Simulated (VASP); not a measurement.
# Al4Ga3 (R-3m) in VASP: single point with PBE

Aim: the single point of Al4Ga3 with PBE.

Everything below comes from runs of VASP 6.6.1. Logs are shortened: lines on timing, memory, paths and dates and some standing lists are left out, and cuts for length are marked.

### 1 The cell of the first run

The structure is trigonal, space group R-3m (No. 166). The conventional cell has a = 8.322 Å, b = 8.322 Å, c = 10.128 Å, α = 90.00°, β = 90.00°, γ = 120.00°. Within 3.2 Å of Al (site symmetry 3m) lie 3 Ga at 2.44 Å and 2 Al at 2.53 Å. Al (site symmetry 3m) has 2 Al at 2.53 to 2.54 Å and 3 Ga at 3.20 Å within 3.3 Å. Ga (site symmetry 2/m) has 4 Al at 2.44 to 3.20 Å within 3.2 Å.

The cell was generated, and may not be a known phase.

### 2 Single point, PBE

INCAR reads:

```
SYSTEM = Al4Ga3
ALGO = Normal ; EDIFF = 1E-6
ENCUT = 500 ; GGA = PE
GGA_COMPAT = .False. ; ISIF = 2
ISMEAR = 0 ; LASPH = .True.
LCHARG = .False. ; LREAL = .False.
LWAVE = .False. ; NBANDS = 34
NELM = 120 ; PREC = Accurate
SIGMA = 0.2
```

KPOINTS reads:

```
k-points
0
Gamma
  3 3 3
  0 0 0
```

POSCAR reads:

```
Al4Ga3
1.0
    4.1610465332      2.4023813378      3.3758566735
   -4.1610465332      2.4023813378      3.3758566735
    0.0000000000     -4.8047626704      3.3758566773
Al Ga
4 3
Direct
    0.3750023722      0.3750023722      0.3750023722
    0.6249976278      0.6249976278      0.6249976278
    0.8747246731      0.8747246731      0.8747246731
    0.1252753269      0.1252753269      0.1252753269
    0.5000000000      0.5000000000      0.0000000000
    0.0000000000      0.5000000000      0.5000000000
    0.5000000000      0.0000000000      0.5000000000
```

Potentials or basis: VASP PAW PBE potentials, release 64 (Al, Ga_d).

The run is started by

```
> cat potpaw_PBE.64/Al/POTCAR potpaw_PBE.64/Ga_d/POTCAR > POTCAR
> mpirun -np 1 vasp_std > vasp.out
```

OUTCAR:

```text
SYSTEM = Al4Ga3
   EDIFF = 1E-6
   ENCUT = 500
   GGA = PE
   ISIF = 2
   ISMEAR = 0
   LASPH = .True.
   LREAL = .False.
   NELM = 120
   PREC = Accurate

 ion  position               nearest neighbor table
   1  0.375  0.375  0.375-   6 2.44   7 2.44   5 2.44   4 2.53   2 2.53
   2  0.625  0.625  0.625-   6 2.44   7 2.44   5 2.44   3 2.53   1 2.53
   3  0.875  0.875  0.875-   2 2.53   4 2.54
   4  0.125  0.125  0.125-   1 2.53   3 2.54
   5  0.500  0.500  0.000-   1 2.44   2 2.44
   6  0.000  0.500  0.500-   1 2.44   2 2.44
   7  0.500  0.000  0.500-   1 2.44   2 2.44

  LATTYP: Found a trigonal (rhomboedric) cell.
 ALAT       =     5.8721505961
 COS(alpha) =    -0.0042475271

  Lattice vectors:

 A1 = (   4.1610465332,   2.4023813378,   3.3758566735)
 A2 = (  -4.1610465332,   2.4023813378,   3.3758566735)
 A3 = (   0.0000000000,  -4.8047626704,   3.3758566773)

Analysis of symmetry for initial positions (statically):
=====================================================================
 Subroutine PRICEL returns:
 Original cell was already a primitive cell.

 Routine SETGRP: Setting up the symmetry group for a
 trigonal (rhombohedral) supercell.

 Subroutine GETGRP returns: Found 12 space group operations
 (whereof 12 operations were pure point group operations)
 out of a pool of 12 trial point group operations.

The static configuration has the point symmetry D_3d.

Analysis of symmetry for dynamics (positions and initial velocities):
=====================================================================
 Subroutine PRICEL returns:
 Original cell was already a primitive cell.

 Routine SETGRP: Setting up the symmetry group for a
 trigonal (rhombohedral) supercell.

 Subroutine GETGRP returns: Found 12 space group operations
 (whereof 12 operations were pure point group operations)
 out of a pool of 12 trial point group operations.

The dynamic configuration has the point symmetry D_3d.

 Subroutine INISYM returns: Found 12 space group operations
 (whereof 12 operations are pure point group operations),
 and found     1 'primitive' translations

----------------------------------------------------------------------------------------

                                     Primitive cell

  volume of cell :     202.4789

  direct lattice vectors                    reciprocal lattice vectors
     4.161046533  2.402381338  3.375856673     0.120162078  0.069375608  0.098740369
    -4.161046533  2.402381338  3.375856673    -0.120162078  0.069375608  0.098740369
     0.000000000 -4.804762670  3.375856677     0.000000000 -0.138751217  0.098740369

  length of vectors
     5.872150596  5.872150596  5.872150596     0.170298446  0.170298446  0.170298446

  position of ions in fractional coordinates (direct lattice)
     0.375002372  0.375002372  0.375002372
     0.624997628  0.624997628  0.624997628
     0.874724673  0.874724673  0.874724673
     0.125275327  0.125275327  0.125275327
     0.500000000  0.500000000  0.000000000
     0.000000000  0.500000000  0.500000000
     0.500000000  0.000000000  0.500000000

  ion indices of the primitive-cell ions
   primitive index   ion index
                 1           1
                 2           2
                 3           3
                 4           4
                 5           5
                 6           6
                 7           7

----------------------------------------------------------------------------------------

 KPOINTS: k-points

Automatic generation of k-mesh.
 Grid dimensions read from file:
 generate k-points for:    3    3    3

 Generating k-lattice:

  Cartesian coordinates                     Fractional coordinates (reciprocal lattice)
     0.040054026  0.023125203  0.032913456     0.333333333  0.000000000  0.000000000
    -0.040054026  0.023125203  0.032913456     0.000000000  0.333333333  0.000000000
     0.000000000 -0.046250406  0.032913456     0.000000000  0.000000000  0.333333333

  Length of vectors
     0.056766149  0.056766149  0.056766149

  Shift w.r.t. Gamma in fractional coordinates (k-lattice)
     0.000000000  0.000000000  0.000000000

 Subroutine IBZKPT returns following result:
 ===========================================

 Found      6 irreducible k-points:

 Following reciprocal coordinates:
            Coordinates               Weight
  0.000000  0.000000  0.000000      1.000000
  0.333333 -0.000000  0.000000      6.000000
  0.333333  0.333333  0.000000      6.000000
 -0.333333  0.333333  0.000000      6.000000
  0.333333  0.333333  0.333333      2.000000
 -0.333333  0.333333  0.333333      6.000000
   k-points           NKPTS =      6   k-points in BZ     NKDIM =      6   number of bands    NBANDS=     34
   number of dos      NEDOS =    301   number of ions     NIONS =      7
   total plane-waves  NPLWV = 110592
   dimension x,y,z NGX =    48 NGY =   48 NGZ =   48
   dimension x,y,z NGXF=    96 NGYF=   96 NGZF=   96
   ions per type =               4   3
   NGX,Y,Z   is equivalent  to a cutoff of  13.59, 13.59, 13.59 a.u.
   NGXF,Y,Z  is equivalent  to a cutoff of  27.18, 27.18, 27.18 a.u.
 SYSTEM =  Al4Ga3
   PREC   = accura    normal or accurate (medium, high low for compatibility)
   ISTART =      0    job   : 0-new  1-cont  2-samecut
   ICHARG =      2    charge: 1-file 2-atom 10-const
   ISPIN  =      1    spin polarized calculation?
   LNONCOLLINEAR =      F non collinear calculations
   LSORBIT =      F    spin-orbit coupling
   LASPH  =      T    aspherical Exc in radial PAW
   ENCUT  =  500.0 eV  36.75 Ry    6.06 a.u.  10.71 10.71 10.71*2*pi/ulx,y,z
   NELM   =    120;   NELMIN=  2; NELMDL= -5     # of ELM steps
   EDIFF  = 0.1E-05   stopping-criterion for ELM
   LREAL  =      F    real-space projection
   EDIFFG = 0.1E-04   stopping-criterion for IOM
   NSW    =      0    number of steps for IOM
   IBRION =     -1    ionic relax: 0-MD 1-quasi-New 2-CG
   NFREE  =      0    steps in history (QN), initial steepest desc. (CG)
   ISIF   =      2    stress and relaxation
   ISYM   =      2    0-nonsym 1-usesym 2-fastsym
   POTIM  = 0.5000    time-step for ionic-motion
   TEBEG  =    0.0;   TEEND  =   0.0 temperature during run
   PSTRESS=    0.0 pullay stress
   NELECT =      51.0000    total number of electrons
   NUPDOWN=      -1.0000    fix difference up-down
   EMIN   =  10.00;   EMAX   =-10.00  energy-range for DOS
   EFERMI =   0.00;   METHOD = LEGACY
   ISMEAR =     0;   SIGMA  =   0.20  broadening in eV -4-tet -1-fermi 0-gaus
   EFERMI_NEDOS =   21; number of points for ismear=-14 and -15
   IALGO  =     38    algorithm
   IMIX   =      4    mixing-type and parameters
     AMIX     =   0.40;   BMIX     =  1.00
     AMIX_MAG =   1.60;   BMIX_MAG =  1.00
  volume/ion in A,a.u.               =      28.93       195.20
  Fermi-wavevector in a.u.,A,eV,Ry     =   1.033884  1.953757 14.543475  1.068915
  Thomas-Fermi vector in A             =   2.168152
   LORBIT       =      0    0 simple, 1 ext, 2 COOP (PROOUT), +10 PAW based schemes
   GGA     = PE    functional components
   LHFCALC =     F    Hartree Fock is set to
   AEXX    =    0.0000 exact exchange contribution
   IVDW    =     0    specifies the selected vdW correction
   LEPSILON=     F    determine dielectric tensor
   LRPA    =     F    only Hartree local field effects (RPA)
 non-spin polarized calculation
 Gauss-broadening in eV      SIGMA  =   0.20
  energy-cutoff  :      500.00
  volume of cell :      202.48
 maximum number of plane-waves:      5155
 NGX is ok and might be reduce to    48

 number of electron      50.9999956 magnetization

 Free energy of the ion-electron system (eV)
  ---------------------------------------------------
  ext. energy  EPLUGINS =         0.00000000
  ---------------------------------------------------
  free energy    TOTEN  =       -18.78842038 eV

  energy without entropy =      -18.75517373  energy(sigma->0) =      -18.77179705

 E-fermi :   2.6046     XC(G=0):  -8.2645

 val. band max:        2.3778719702   @ k =  -0.3333   0.3333   0.3333
 cond. band min:       2.6099765683   @ k =   0.3333   0.3333   0.3333
 fundamental gap:      0.2321045980
 Fermi energy:         2.6046250188

 k-point     1 :       0.0000    0.0000    0.0000
  band No.  band energies     occupation
      1     -12.3679      2.00000
      2     -12.3330      2.00000
      3     -12.3330      2.00000
      4     -12.3177      2.00000
      5     -12.3177      2.00000
      6     -12.3072      2.00000
[... 26 lines left out ...]
     33       6.0568      0.00000
     34       6.0989      0.00000

 k-point     2 :       0.3333   -0.0000    0.0000
  band No.  band energies     occupation
      1     -12.3595      2.00000
      2     -12.3382      2.00000
      3     -12.3329      2.00000
      4     -12.3170      2.00000
      5     -12.3142      2.00000
      6     -12.3066      2.00000
[... 26 lines left out ...]
     33       5.3226      0.00000
     34       5.9285      0.00000

 k-point     3 :       0.3333    0.3333    0.0000
  band No.  band energies     occupation
      1     -12.3563      2.00000
      2     -12.3383      2.00000
      3     -12.3347      2.00000
      4     -12.3154      2.00000
      5     -12.3118      2.00000
      6     -12.3097      2.00000
[... 26 lines left out ...]
     33       5.5555      0.00000
     34       7.1089      0.00000

 k-point     4 :      -0.3333    0.3333    0.0000
  band No.  band energies     occupation
      1     -12.3498      2.00000
      2     -12.3446      2.00000
      3     -12.3340      2.00000
      4     -12.3155      2.00000
      5     -12.3146      2.00000
      6     -12.3074      2.00000
[... 26 lines left out ...]
     33       5.8205      0.00000
     34       6.9672      0.00000

 k-point     5 :       0.3333    0.3333    0.3333
  band No.  band energies     occupation
      1     -12.3603      2.00000
      2     -12.3352      2.00000
      3     -12.3352      2.00000
      4     -12.3137      2.00000
      5     -12.3113      2.00000
      6     -12.3113      2.00000
[... 26 lines left out ...]
     33       6.5831      0.00000
     34       6.8364      0.00000

 k-point     6 :      -0.3333    0.3333    0.3333
  band No.  band energies     occupation
      1     -12.3525      2.00000
      2     -12.3411      2.00000
      3     -12.3350      2.00000
      4     -12.3167      2.00000
      5     -12.3122      2.00000
      6     -12.3093      2.00000
[... 26 lines left out ...]
     33       5.7780      0.00000
     34       6.0760      0.00000

------------------------ aborting loop because EDIFF is reached ----------------------------------------

  FORCE on cell =-STRESS in cart. coord.  units (eV):
  Direction    XX          YY          ZZ          XY          YZ          ZX
  --------------------------------------------------------------------------------------
  -------------------------------------------------------------------------------------
  Total        0.5594524      0.5594524      0.4064240      0.0000000     -0.0000000      0.0000000
  in kB        4.4268415      4.4268415      3.2159567      0.0000000     -0.0000000      0.0000000
  external PRESSURE =       4.0232132 kB  Pullay stress =       0.0000000 kB

 VOLUME and BASIS-vectors are now :
 -----------------------------------------------------------------------------
  energy-cutoff  :      500.00
  volume of cell :      202.48
      direct lattice vectors                 reciprocal lattice vectors
     4.161046533  2.402381338  3.375856673     0.120162078  0.069375608  0.098740369
    -4.161046533  2.402381338  3.375856673    -0.120162078  0.069375608  0.098740369
     0.000000000 -4.804762670  3.375856677     0.000000000 -0.138751217  0.098740369

 POSITION                                       TOTAL-FORCE (eV/Angst)
 -----------------------------------------------------------------------------------
      0.00000      0.00000      3.79786         0.000000      0.000000      0.035589
      0.00000      0.00000      6.32971         0.000000     -0.000000     -0.035589
      0.00000      0.00000      8.85884         0.000000     -0.000000     -0.017190
      0.00000      0.00000      1.26873         0.000000      0.000000      0.017190
      0.00000      2.40238      3.37586        -0.000000      0.000000     -0.000000
     -2.08052     -1.20119      3.37586         0.000000     -0.000000     -0.000000
      2.08052     -1.20119      3.37586        -0.000000     -0.000000     -0.000000
 -----------------------------------------------------------------------------------
    total drift:                                0.000000      0.000000     -0.000000

  FREE ENERGIE OF THE ION-ELECTRON SYSTEM (eV)
  ---------------------------------------------------
  free  energy   TOTEN  =       -18.7884203758 eV

  energy  without entropy=      -18.7551737277  energy(sigma->0) =      -18.77179705
```

It took 63 s on 1 thread of Intel Xeon (Emerald Rapids), shared host; peak memory 0.32 GiB.

Results:

- Free energy: -18.7884 eV
- Pressure: 0.4 GPa
- Largest force: 0.036 eV/Å
- Band gap on the k mesh: zero (an odd number of electrons rules out a gap without spin polarisation)

Forces in eV/Å, atoms in the order of the input:
```
Al   0.000  0.000  0.036
Al   0.000  0.000 -0.036
Al   0.000  0.000 -0.017
Al   0.000  0.000  0.017
Ga   0.000  0.000  0.000
Ga   0.000  0.000  0.000
Ga   0.000  0.000  0.000
```

Stress tensor (GPa, compression positive):
```
0.44 0.00 0.00
0.00 0.44 0.00
0.00 0.00 0.32
```

The gap in the log of VASP goes by the Fermi energy; the results here count the filled bands.